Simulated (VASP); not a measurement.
Runs of VASP 6.6.1 on ScSn3Se. The structure is that of space group P6/mmm (No. 191), or close to it. The cells are those of the table. The cell was generated, and may not be a known phase.

| task | cell | k mesh | cutoff (eV) | gap on the mesh (eV) | pressure (GPa) | relaxed volume (Å³/atom) |
| --- | --- | --- | --- | --- | --- | --- |
| relaxation of cell and atoms | relaxed from a = 6.089, b = 6.089, c = 5.225 Å, angles 90.0, 90.0, 120.0°, 5 atoms | 3 × 3 × 4 | 600 | none | 0.0 | 34.77 |
| single point | a = 4.534, b = 4.534, c = 7.560 Å, angles 90.0, 90.0, 120.0°, 5 atoms | 6 × 6 × 2 | 520 | none | 88.7 | - |
| single point | a = 6.224, b = 6.224, c = 5.152 Å, angles 90.0, 90.0, 120.0°, 5 atoms | 3 × 3 × 4 | 520 | none | 0.2 | - |
| single point | a = 6.089, b = 6.089, c = 5.225 Å, angles 90.0, 90.0, 120.0°, 5 atoms | 6 × 6 × 2 | 520 | none | 0.2 | - |
| single point | a = 6.127, b = 6.127, c = 5.136 Å, angles 90.0, 90.0, 120.0°, 5 atoms | 6 × 6 × 8 | 520 | none | 0.0 | - |
| relaxation of cell and atoms | relaxed from a = 4.534, b = 4.534, c = 7.560 Å, angles 90.0, 90.0, 120.0°, 5 atoms | 6 × 6 × 2 | 600 | none | 0.0 | (a) |

Alike in all rows: level PBE; potentials or basis VASP PAW PBE potentials, release 64 (Sc_sv, Sn_d, Se); no spin polarisation; smearing gaussian 0.1 eV.

Q: Estimate the missing entries.

A: (a) 33.61.

Caveats: some runs use coarse meshes; spin-orbit coupling is left out, which moves the levels of the heavy elements; the volume moved by over 15 % at a fixed basis, so the end points are rough (at least some runs).

A k mesh can miss the band edges, and the runs leave out spin-orbit coupling on Se, Sn.

A gap of «none» marks levels without a gap at the run's occupations.

Wall times with 5 atoms in the input: PBE single point (4 runs), 35 to 92 s each; PBE cell relaxation (2 runs), 2.4 to 12 min each. They ran on one MPI rank of Intel Xeon 6975P-C (Granite Rapids). Launch command: `mpirun -np 1 vasp_std > vasp.out`. Each time covers all that its run computed. The hosts were shared, so the times are rough.
